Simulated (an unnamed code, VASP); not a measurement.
## Fe: VASP beside the unnamed code

INCAR

```
PREC = Accurate
ENCUT = 520
EDIFF = 1E-7
ISMEAR = 0
SIGMA = 0.05
LREAL = F
LASPH = T
NELM = 150
ALGO = Normal
ISIF = 2
LWAVE = F
LCHARG = T
ISPIN = 2
MAGMOM = 2.5
LORBIT = 11
LMAXMIX = 4
GGA = PE
LELF = T
LVHAR = T
NBANDS = 14
```

File KPOINTS:

```
Automatic mesh
0
Gamma
  10 10 10
```

Contents of POSCAR:

```
Fe
1.0
   -1.4430000000      1.4430000000      1.4430000000
    1.4430000000     -1.4430000000      1.4430000000
    1.4430000000      1.4430000000     -1.4430000000
Fe
1
Direct
    0.0000000000      0.0000000000      0.0000000000
```

Input for the unnamed code:

```yaml
crystal:
  lattice:
    - [-1.443, 1.443, 1.443]
    - [1.443, -1.443, 1.443]
    - [1.443, 1.443, -1.443]
  atoms:
    - { symbol: Fe, position: [0.0, 0.0, 0.0], spin: 2.5 }
basis:
  ecutwfc: 420
  ecutrho_ratio: 4
kpoints:
  mp_grid: { grid: [10, 10, 10] }
hamiltonian:
  xc: pbe
scf:
  occupations: { method: gaussian, width: 0.05 }
output:
  forces: true
  stress: true
  eigenvalues: true
  populations: true
magnetization:
  spin_polarized: true
```

Alike in both runs: task single point; functional PBE; k mesh 10 × 10 × 10; occupations gaussian, width 0.05 eV; collinear spin.

```csv
,VASP,unnamed code
version,VASP 6.6.1,unnamed code
potentials or method,"VASP PAW PBE potentials, release 64 (Fe)","scalar-relativistic, plane waves, PAW"
plane-wave cutoff (eV),520,420
valence electrons in the cell,8,16
```

|  | VASP | unnamed code | unnamed code less VASP |
| --- | --- | --- | --- |
| gap on the k mesh at the Fermi level (eV) | none | none | - |
| pressure (GPa) | -11.5 | -11.5 | -0.02 |
| net moment per atom (μB) | 2.16 | 2.15 | -0.012 |
| size of the moment on the site where the two differ most (μB) | 2.18 | 2.22 | +0.040 |

Site moments also hang on the region over which each program counts them. A gap of «none» marks a metal or a gap that the smearing closes. VASP's potentials hold 8 valence electrons a cell and the unnamed code's 16, so a difference there can come from the potentials and not from the codes.

Run times:

|  | VASP | unnamed code |
| --- | --- | --- |
| wall time | not given | 2.4 s |
| run on | 1 core | 1 thread |
| processor | Intel Xeon Platinum 8559C (Emerald Rapids) | Intel Xeon at 2.7 GHz |
| launch command | `mpirun -np 1 vasp_std > vasp.out` | `dft run input.yaml --threads 1 --pin off --max-ram 2560MiB --backend cpu --events-out ev --progress --plain --runs-dir out` |

Each time is that of a single run on a shared host, so it is rough. A run may also have computed things that aren't shown. The unnamed code was a development build.
